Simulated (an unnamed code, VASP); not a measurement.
## One calculation of Ni, two programs

INCAR

```
PREC     = Accurate       # precision mode
ENCUT    = 520            # plane-wave cutoff, eV
EDIFF    = 1E-6           # SCF threshold, eV
ISMEAR   = -1             # smearing method
SIGMA    = 0.05           # smearing width, eV
LREAL    = F              # projectors in reciprocal space
LASPH    = T              # aspherical terms in the spheres
NELM     = 150            # most SCF steps
ALGO     = Normal         # electronic algorithm
ISIF     = 2              # what is computed and relaxed
LWAVE    = F              # write WAVECAR
LCHARG   = F              # write CHGCAR
ISPIN    = 2              # spin polarisation
MAGMOM   = 1 1 1 1 1 1 1  # initial moments
LORBIT   = 11             # projections on sites
LMAXMIX  = 4              # l up to which the mixer works
LDIPOL   = T            
IDIPOL   = 3            
DIPOL    = 0.5 0.5 0.500
GGA      = PE             # functional
NBANDS   = 48             # bands
KPAR     = 4
```

File KPOINTS:

```
Automatic mesh
0
Gamma
  15 10 1
```

Contents of POSCAR:

```
Ni
1.0
    2.4880369114      0.0000000000      0.0000000000
    0.0000000000      3.5186155437      0.0000000000
    0.0000000000      0.0000000000     23.4641000000
Ni
7
Direct
    0.0000000000      0.0000000000      0.3409461532
    0.5000000000      0.5000000000      0.3939641021
    0.0000000000      0.0000000000      0.4469820511
    0.5000000000      0.5000000000      0.5000000000
    0.0000000000      0.0000000000      0.5530179489
    0.5000000000      0.5000000000      0.6060358979
    0.0000000000      0.0000000000      0.6590538468
```

Input for the unnamed code:

```yaml
crystal:
  lattice:
    - [2.4880369114, 0.0, 0.0]
    - [0.0, 3.5186155437, 0.0]
    - [0.0, 0.0, 23.4641]
  atoms:
    - { symbol: Ni, position: [0.0, 0.0, 0.3409461532], spin: 1.0 }
    - { symbol: Ni, position: [0.5, 0.5, 0.3939641021], spin: 1.0 }
    - { symbol: Ni, position: [0.0, 0.0, 0.4469820511], spin: 1.0 }
    - { symbol: Ni, position: [0.5, 0.5, 0.5], spin: 1.0 }
    - { symbol: Ni, position: [0.0, 0.0, 0.5530179489], spin: 1.0 }
    - { symbol: Ni, position: [0.5, 0.5, 0.6060358979], spin: 1.0 }
    - { symbol: Ni, position: [0.0, 0.0, 0.6590538468], spin: 1.0 }
magnetization:
  spin_polarized: true
kpoints:
  mp_grid: { grid: [15, 10, 1] }
scf:
  occupations: { method: fermi_dirac, width: 0.05 }
hamiltonian:
  xc: pbe
  pseudopotentials: { kind: all_electron, lapw: { basis_error: 0.001 } }
output:
  forces: true
  stress: true
  eigenvalues: true
  populations: true
  dos: { projected: true, de: 0.2, e_range: [-14, 8] }
efield:
  axis: 3
  amplitude: 0
  dipole_correction: true
```

Alike in both runs: task single point; functional PBE; k mesh 15 × 10 × 1; occupations fermi-dirac, width 0.05 eV; collinear spin.

|  | VASP | unnamed code |
| --- | --- | --- |
| version | VASP 6.6.1 | unnamed code |
| potentials or method | VASP PAW PBE potentials, release 64 (Ni), cutoff 520 eV | all-electron LAPW, scalar-relativistic |

VASP gave:

```
rms of the force components (eV/Å)                            : 0.242
net moment per atom (μB)                                      : 0.68
size of the moment on the site where the two differ most (μB) : 0.67
```

Question: What did the unnamed code give for the same quantities?

Answer: rms of the force components (eV/Å): 0.246; net moment per atom (μB): 0.70; size of the moment on the site where the two differ most (μB): 0.70.

Site moments also hang on the region over which each program counts them. Atom by atom the forces differ by 0.004 eV/Å (rms over components). The unnamed code ran all-electron here, and VASP with PAW potentials.

Time and hardware:

- unnamed code: 12 min of wall time on 4 threads of an Arm Neoverse V1, started by `dft run input.yaml --threads 4 --pin off --max-ram 12288MiB --backend cpu --events-out ev --progress --plain --runs-dir out`.

Each time is that of a single run on a host shared with other jobs, which can slow it. A time includes anything else that the run computed. The unnamed code was a development build.
